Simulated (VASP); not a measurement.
Here is a VASP 6.6.1 calculation.

Contents of INCAR:

```
PREC     = Accurate       # precision mode
ENCUT    = 500            # plane-wave cutoff, eV
EDIFF    = 1E-6           # SCF threshold, eV
ISMEAR   = 0              # smearing method
SIGMA    = 0.02           # smearing width, eV
LREAL    = False          # projectors in reciprocal space
LASPH    = True           # aspherical terms in the spheres
NELM     = 120            # most SCF steps
ALGO     = Normal         # electronic algorithm
ISIF     = 2              # what is computed and relaxed
LWAVE    = False          # write WAVECAR
LCHARG   = True           # write CHGCAR
LELF     = True           # ELF
LVHAR    = True         
NBANDS   = 16             # bands
GGA_COMPAT= False
```

KPOINTS

```
Automatic mesh
0
Gamma
  8 8 8
```

The input POSCAR:

```
CdTe
1.0
    0.0000000000      3.2049167190      3.2049167190
    3.2049167190      0.0000000000      3.2049167190
    3.2049167190      3.2049167190      0.0000000000
Cd Te
1 1
Direct
    0.0000000000      0.0000000000      0.0000000000
    0.7500000000      0.7500000000      0.7500000000
```

Potentials or basis: VASP PAW LDA potentials, release 64 (Cd, Te).

Run with:

```bash
$ cat potpaw_LDA.64/Cd/POTCAR potpaw_LDA.64/Te/POTCAR > POTCAR
$ mpirun -np 1 vasp_std > vasp.out
```

Task: Estimate the pressure.

Result: 0.2 GPa.

Task: Predict the band gap on the k mesh.

Result: 0.65 eV.

Caveat: semilocal functionals underestimate gaps, and a narrow one can read as zero; spin-orbit coupling is left out, which moves the levels of the heavy elements.

Time and hardware: the LDA single point behind this (2 atoms in its input) took 25 s of wall time on one MPI rank of Intel Xeon 8481C. The host was shared, so the time is rough.
